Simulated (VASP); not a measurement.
# Si3C4 (P4/mmm) in VASP: single point with PBE

Aim: the single point of Si3C4 with PBE.

Everything below comes from runs of VASP 6.6.1. Logs are shortened: lines on timing, memory, paths and dates and some standing lists are left out, and cuts for length are marked.

### 1 The cell of the first run

Symmetry: P4/mmm, No. 123, tetragonal system. Conventional cell: a = 4.785 Å, b = 4.785 Å, c = 4.830 Å, α = 90.00°, β = 90.00°, γ = 90.00°. Within 2.4 Å of Si (site symmetry mmm) lie 2 C at 1.79 Å and 2 Si at 2.39 Å. Within 3.2 Å of Si (site symmetry 4/mmm) lie 4 Si at 2.39 Å and 8 C at 2.99 Å. Within 1.7 Å of C (site symmetry 2mm) lie 1 C at 1.25 Å.

The cell was generated, and may not be a known phase.

### 2 Single point, PBE

Input file INCAR:

```
SYSTEM = Si3C4
ALGO = Normal
EDIFF = 1E-6
ENCUT = 600
GGA = PE
GGA_COMPAT = .FALSE.
ISIF = 2
ISMEAR = 0
LASPH = .TRUE.
LCHARG = .FALSE.
LREAL = .FALSE.
LWAVE = .FALSE.
NBANDS = 23
NELM = 120
PREC = Accurate
SIGMA = 0.2
```

Input file KPOINTS:

```
k-points
0
G
  4 4 3
  0 0 0
```

Input file POSCAR:

```
Si3C4
1.0
    4.7847158310      0.0000000000      0.0000000000
    0.0000000000      4.7847158310      0.0000000000
    0.0000000000      0.0000000000      4.8303578291
Si C
3 4
Direct
    0.0000000000      0.5000000000      0.0000000000
    0.5000000000      0.0000000000      0.0000000000
    0.5000000000      0.5000000000      0.0000000000
    0.0000000000      0.5000000000      0.6295025577
    0.5000000000      0.0000000000      0.6295025577
    0.0000000000      0.5000000000      0.3704974423
    0.5000000000      0.0000000000      0.3704974423
```

Potentials or basis: VASP PAW PBE potentials, release 64 (Si, C).

Launch:

```sh
cat potpaw_PBE.64/Si/POTCAR potpaw_PBE.64/C/POTCAR > POTCAR
mpirun -np 1 vasp_std > vasp.out
```

OUTCAR:

```text
SYSTEM = Si3C4
   EDIFF = 1E-6
   ENCUT = 600
   GGA = PE
   ISIF = 2
   ISMEAR = 0
   LASPH = .TRUE.
   LREAL = .FALSE.
   NELM = 120
   PREC = Accurate

 ion  position               nearest neighbor table
   1  0.000  0.500  0.000-   4 1.79   6 1.79   3 2.39   3 2.39
   2  0.500  0.000  0.000-   5 1.79   7 1.79   3 2.39   3 2.39
   3  0.500  0.500  0.000-   1 2.39   2 2.39   2 2.39   1 2.39
   4  0.000  0.500  0.630-   6 1.25   1 1.79
   5  0.500  0.000  0.630-   7 1.25   2 1.79
   6  0.000  0.500  0.370-   4 1.25   1 1.79
   7  0.500  0.000  0.370-   5 1.25   2 1.79

  LATTYP: Found a simple tetragonal cell.
 ALAT       =     4.7847158310
 C/A-ratio  =     1.0095391241

  Lattice vectors:

 A1 = (   4.7847158310,   0.0000000000,   0.0000000000)
 A2 = (   0.0000000000,   4.7847158310,   0.0000000000)
 A3 = (   0.0000000000,   0.0000000000,   4.8303578291)

Analysis of symmetry for initial positions (statically):
=====================================================================
 Subroutine PRICEL returns:
 Original cell was already a primitive cell.

 Routine SETGRP: Setting up the symmetry group for a
 simple tetragonal supercell.

 Subroutine GETGRP returns: Found 16 space group operations
 (whereof 16 operations were pure point group operations)
 out of a pool of 16 trial point group operations.

The static configuration has the point symmetry D_4h.

Analysis of symmetry for dynamics (positions and initial velocities):
=====================================================================
 Subroutine PRICEL returns:
 Original cell was already a primitive cell.

 Routine SETGRP: Setting up the symmetry group for a
 simple tetragonal supercell.

 Subroutine GETGRP returns: Found 16 space group operations
 (whereof 16 operations were pure point group operations)
 out of a pool of 16 trial point group operations.

The dynamic configuration has the point symmetry D_4h.

 Subroutine INISYM returns: Found 16 space group operations
 (whereof 16 operations are pure point group operations),
 and found     1 'primitive' translations

----------------------------------------------------------------------------------------

                                     Primitive cell

  volume of cell :     110.5838

  direct lattice vectors                    reciprocal lattice vectors
     4.784715831  0.000000000  0.000000000     0.208998828  0.000000000  0.000000000
     0.000000000  4.784715831  0.000000000     0.000000000  0.208998828  0.000000000
     0.000000000  0.000000000  4.830357829     0.000000000  0.000000000  0.207024000

  length of vectors
     4.784715831  4.784715831  4.830357829     0.208998828  0.208998828  0.207024000

  position of ions in fractional coordinates (direct lattice)
     0.000000000  0.500000000  0.000000000
     0.500000000  0.000000000  0.000000000
     0.500000000  0.500000000  0.000000000
     0.000000000  0.500000000  0.629502558
     0.500000000  0.000000000  0.629502558
     0.000000000  0.500000000  0.370497442
     0.500000000  0.000000000  0.370497442

  ion indices of the primitive-cell ions
   primitive index   ion index
                 1           1
                 2           2
                 3           3
                 4           4
                 5           5
                 6           6
                 7           7

----------------------------------------------------------------------------------------

 KPOINTS: k-points

Automatic generation of k-mesh.
 Grid dimensions read from file:
 generate k-points for:    4    4    3

 Generating k-lattice:

  Cartesian coordinates                     Fractional coordinates (reciprocal lattice)
     0.052249707  0.000000000  0.000000000     0.250000000  0.000000000  0.000000000
     0.000000000  0.052249707  0.000000000     0.000000000  0.250000000  0.000000000
     0.000000000  0.000000000  0.069008000     0.000000000  0.000000000  0.333333333

  Length of vectors
     0.052249707  0.052249707  0.069008000

  Shift w.r.t. Gamma in fractional coordinates (k-lattice)
     0.000000000  0.000000000  0.000000000

 Subroutine IBZKPT returns following result:
 ===========================================

 Found     12 irreducible k-points:

 Following reciprocal coordinates:
            Coordinates               Weight
  0.000000  0.000000  0.000000      1.000000
  0.250000  0.000000  0.000000      4.000000
  0.500000  0.000000  0.000000      2.000000
  0.250000  0.250000  0.000000      4.000000
  0.500000  0.250000  0.000000      4.000000
  0.500000  0.500000  0.000000      1.000000
  0.000000  0.000000  0.333333      2.000000
  0.250000  0.000000  0.333333      8.000000
  0.500000  0.000000  0.333333      4.000000
  0.250000  0.250000  0.333333      8.000000
  0.500000  0.250000  0.333333      8.000000
  0.500000  0.500000  0.333333      2.000000
   k-points           NKPTS =     12   k-points in BZ     NKDIM =     12   number of bands    NBANDS=     23
   number of dos      NEDOS =    301   number of ions     NIONS =      7
   total plane-waves  NPLWV =  64000
   dimension x,y,z NGX =    40 NGY =   40 NGZ =   40
   dimension x,y,z NGXF=    80 NGYF=   80 NGZF=   80
   ions per type =               3   4
   NGX,Y,Z   is equivalent  to a cutoff of  13.90, 13.90, 13.77 a.u.
   NGXF,Y,Z  is equivalent  to a cutoff of  27.80, 27.80, 27.53 a.u.
 SYSTEM =  Si3C4
   PREC   = accura    normal or accurate (medium, high low for compatibility)
   ISTART =      0    job   : 0-new  1-cont  2-samecut
   ICHARG =      2    charge: 1-file 2-atom 10-const
   ISPIN  =      1    spin polarized calculation?
   LNONCOLLINEAR =      F non collinear calculations
   LSORBIT =      F    spin-orbit coupling
   LASPH  =      T    aspherical Exc in radial PAW
   ENCUT  =  600.0 eV  44.10 Ry    6.64 a.u.   9.56  9.56  9.65*2*pi/ulx,y,z
   NELM   =    120;   NELMIN=  2; NELMDL= -5     # of ELM steps
   EDIFF  = 0.1E-05   stopping-criterion for ELM
   LREAL  =      F    real-space projection
   EDIFFG = 0.1E-04   stopping-criterion for IOM
   NSW    =      0    number of steps for IOM
   IBRION =     -1    ionic relax: 0-MD 1-quasi-New 2-CG
   NFREE  =      0    steps in history (QN), initial steepest desc. (CG)
   ISIF   =      2    stress and relaxation
   ISYM   =      2    0-nonsym 1-usesym 2-fastsym
   POTIM  = 0.5000    time-step for ionic-motion
   TEBEG  =    0.0;   TEEND  =   0.0 temperature during run
   PSTRESS=    0.0 pullay stress
   NELECT =      28.0000    total number of electrons
   NUPDOWN=      -1.0000    fix difference up-down
   EMIN   =  10.00;   EMAX   =-10.00  energy-range for DOS
   EFERMI =   0.00;   METHOD = LEGACY
   ISMEAR =     0;   SIGMA  =   0.20  broadening in eV -4-tet -1-fermi 0-gaus
   EFERMI_NEDOS =   21; number of points for ismear=-14 and -15
   IALGO  =     38    algorithm
   IMIX   =      4    mixing-type and parameters
     AMIX     =   0.40;   BMIX     =  1.00
     AMIX_MAG =   1.60;   BMIX_MAG =  1.00
  volume/ion in A,a.u.               =      15.80       106.61
  Fermi-wavevector in a.u.,A,eV,Ry     =   1.035691  1.957173 14.594376  1.072656
  Thomas-Fermi vector in A             =   2.170047
   LORBIT       =      0    0 simple, 1 ext, 2 COOP (PROOUT), +10 PAW based schemes
   GGA     = PE    functional components
   LHFCALC =     F    Hartree Fock is set to
   AEXX    =    0.0000 exact exchange contribution
   IVDW    =     0    specifies the selected vdW correction
   LEPSILON=     F    determine dielectric tensor
   LRPA    =     F    only Hartree local field effects (RPA)
 non-spin polarized calculation
 Gauss-broadening in eV      SIGMA  =   0.20
  energy-cutoff  :      600.00
  volume of cell :      110.58
 maximum number of plane-waves:      3743
 NGX is ok and might be reduce to    40

 number of electron      27.9999999 magnetization

 Free energy of the ion-electron system (eV)
  ---------------------------------------------------
  ext. energy  EPLUGINS =         0.00000000
  ---------------------------------------------------
  free energy    TOTEN  =       -44.14162919 eV

  energy without entropy =      -44.10540570  energy(sigma->0) =      -44.12351745

 E-fermi :   3.9668     XC(G=0):  -9.0984

 val. band max:        3.9636872800   @ k =   0.2500   0.0000   0.0000
 cond. band min:       3.9983178066   @ k =   0.2500   0.0000   0.3333
 fundamental gap:      0.0346305266
 Fermi energy:         3.9667594731

 k-point     1 :       0.0000    0.0000    0.0000
  band No.  band energies     occupation
      1     -11.2037      2.00000
      2     -10.3344      2.00000
      3      -7.1427      2.00000
      4      -5.2372      2.00000
      5      -4.7604      2.00000
      6      -4.3089      2.00000
[... 15 lines left out ...]
     22       7.3974      0.00000
     23       7.8233      0.00000

 k-point     2 :       0.2500    0.0000    0.0000
  band No.  band energies     occupation
      1     -11.0694      2.00000
      2     -10.4493      2.00000
      3      -6.9583      2.00000
      4      -5.1977      2.00000
      5      -5.1019      2.00000
      6      -4.4407      2.00000
[... 15 lines left out ...]
     22       8.0761      0.00000
     23       9.4512      0.00000

 k-point     3 :       0.5000    0.0000    0.0000
  band No.  band energies     occupation
      1     -10.7835      2.00000
      2     -10.7162      2.00000
      3      -6.6298      2.00000
      4      -5.7864      2.00000
      5      -4.8017      2.00000
      6      -4.7382      2.00000
[... 15 lines left out ...]
     22       9.0688      0.00000
     23       9.2009      0.00000

 k-point     4 :       0.2500    0.2500    0.0000
  band No.  band energies     occupation
      1     -10.9611      2.00000
      2     -10.5186      2.00000
      3      -6.7653      2.00000
      4      -5.3231      2.00000
      5      -4.9925      2.00000
      6      -4.5200      2.00000
[... 15 lines left out ...]
     22       8.4436      0.00000
     23       9.3148      0.00000

 k-point     5 :       0.5000    0.2500    0.0000
  band No.  band energies     occupation
      1     -10.7373      2.00000
      2     -10.7031      2.00000
      3      -6.3954      2.00000
      4      -5.7389      2.00000
      5      -4.7575      2.00000
      6      -4.7250      2.00000
[... 15 lines left out ...]
     22       9.1380      0.00000
     23       9.4818      0.00000

 k-point     6 :       0.5000    0.5000    0.0000
  band No.  band energies     occupation
      1     -10.6898      2.00000
      2     -10.6898      2.00000
      3      -5.6877      2.00000
      4      -5.6877      2.00000
      5      -5.5603      2.00000
      6      -4.7117      2.00000
[... 15 lines left out ...]
     22       9.2331      0.00000
     23       9.2331      0.00000

 k-point     7 :       0.0000    0.0000    0.3333
  band No.  band energies     occupation
      1     -10.8779      2.00000
      2     -10.1886      2.00000
      3      -8.4700      2.00000
      4      -6.2227      2.00000
      5      -3.4974      2.00000
      6      -2.5274      2.00000
[... 15 lines left out ...]
     22       9.2978      0.00000
     23      10.6518      0.00000

 k-point     8 :       0.2500    0.0000    0.3333
  band No.  band energies     occupation
      1     -10.7715      2.00000
      2     -10.2826      2.00000
      3      -8.2233      2.00000
      4      -6.5771      2.00000
      5      -3.5064      2.00000
      6      -2.7709      2.00000
[... 15 lines left out ...]
     22       9.6613      0.00000
     23      10.7965      0.00000

 k-point     9 :       0.5000    0.0000    0.3333
  band No.  band energies     occupation
      1     -10.5364      2.00000
      2     -10.5052      2.00000
      3      -7.7363      2.00000
      4      -7.1927      2.00000
      5      -3.5590      2.00000
      6      -2.9460      2.00000
[... 15 lines left out ...]
     22       9.5868      0.00000
     23       9.9794      0.00000

 k-point    10 :       0.2500    0.2500    0.3333
  band No.  band energies     occupation
      1     -10.6885      2.00000
      2     -10.3416      2.00000
      3      -7.9814      2.00000
      4      -6.7280      2.00000
      5      -3.9509      2.00000
      6      -3.0152      2.00000
[... 15 lines left out ...]
     22       9.9466      0.00000
     23      10.7306      0.00000

 k-point    11 :       0.5000    0.2500    0.3333
  band No.  band energies     occupation
      1     -10.5109      2.00000
      2     -10.4954      2.00000
      3      -7.4919      2.00000
      4      -7.1537      2.00000
      5      -4.4341      2.00000
      6      -2.9231      2.00000
[... 15 lines left out ...]
     22      10.0151      0.00000
     23      10.5812      0.00000

 k-point    12 :       0.5000    0.5000    0.3333
  band No.  band energies     occupation
      1     -10.4854      2.00000
      2     -10.4854      2.00000
      3      -7.1132      2.00000
      4      -7.1132      2.00000
      5      -5.3319      2.00000
      6      -2.8966      2.00000
[... 15 lines left out ...]
     22       9.4235      0.00000
     23      10.5609      0.00000

------------------------ aborting loop because EDIFF is reached ----------------------------------------

  FORCE on cell =-STRESS in cart. coord.  units (eV):
  Direction    XX          YY          ZZ          XY          YZ          ZX
  --------------------------------------------------------------------------------------
  -------------------------------------------------------------------------------------
  Total        0.1013644      0.1013644     -0.0974197      0.0000000     -0.0000000     -0.0000000
  in kB        1.4686032      1.4686032     -1.4114513      0.0000000     -0.0000000     -0.0000000
  external PRESSURE =       0.5085850 kB  Pullay stress =       0.0000000 kB

 VOLUME and BASIS-vectors are now :
 -----------------------------------------------------------------------------
  energy-cutoff  :      600.00
  volume of cell :      110.58
      direct lattice vectors                 reciprocal lattice vectors
     4.784715831  0.000000000  0.000000000     0.208998828  0.000000000  0.000000000
     0.000000000  4.784715831  0.000000000     0.000000000  0.208998828  0.000000000
     0.000000000  0.000000000  4.830357829     0.000000000  0.000000000  0.207024000

 POSITION                                       TOTAL-FORCE (eV/Angst)
 -----------------------------------------------------------------------------------
      0.00000      2.39236      0.00000         0.000000     -0.000000      0.000000
      2.39236      0.00000      0.00000         0.000000     -0.000000      0.000000
      2.39236      2.39236      0.00000         0.000000     -0.000000      0.000000
      0.00000      2.39236      3.04072        -0.000000      0.000000      0.096485
      2.39236      0.00000      3.04072         0.000000     -0.000000      0.096485
      0.00000      2.39236      1.78964         0.000000      0.000000     -0.096485
      2.39236      0.00000      1.78964         0.000000     -0.000000     -0.096485
 -----------------------------------------------------------------------------------
    total drift:                                0.000000      0.000000      0.000000

  FREE ENERGIE OF THE ION-ELECTRON SYSTEM (eV)
  ---------------------------------------------------
  free  energy   TOTEN  =       -44.1416291873 eV

  energy  without entropy=      -44.1054057032  energy(sigma->0) =      -44.12351745
```

It took 21 s on 1 thread of Intel Xeon 8481C, shared host; peak memory 0.24 GiB.

What came out:

```
Free energy            : -44.1416 eV
Pressure               : 0.1 GPa
Largest force          : 0.096 eV/Å
Band gap on the k mesh : zero (bands 14 and 15 overlap by 1.32 eV)
```

Forces on the atoms (eV/Å):
```
Si   0.000  0.000  0.000
Si   0.000  0.000  0.000
Si   0.000  0.000  0.000
C    0.000  0.000  0.096
C    0.000  0.000  0.096
C    0.000  0.000 -0.096
C    0.000  0.000 -0.096
```

Caveat: the k points lie up to 0.43 Å⁻¹ apart, too coarse for converged energies and pressures of a metal.

The gap in the log of VASP goes by the Fermi energy; the results here count the filled bands.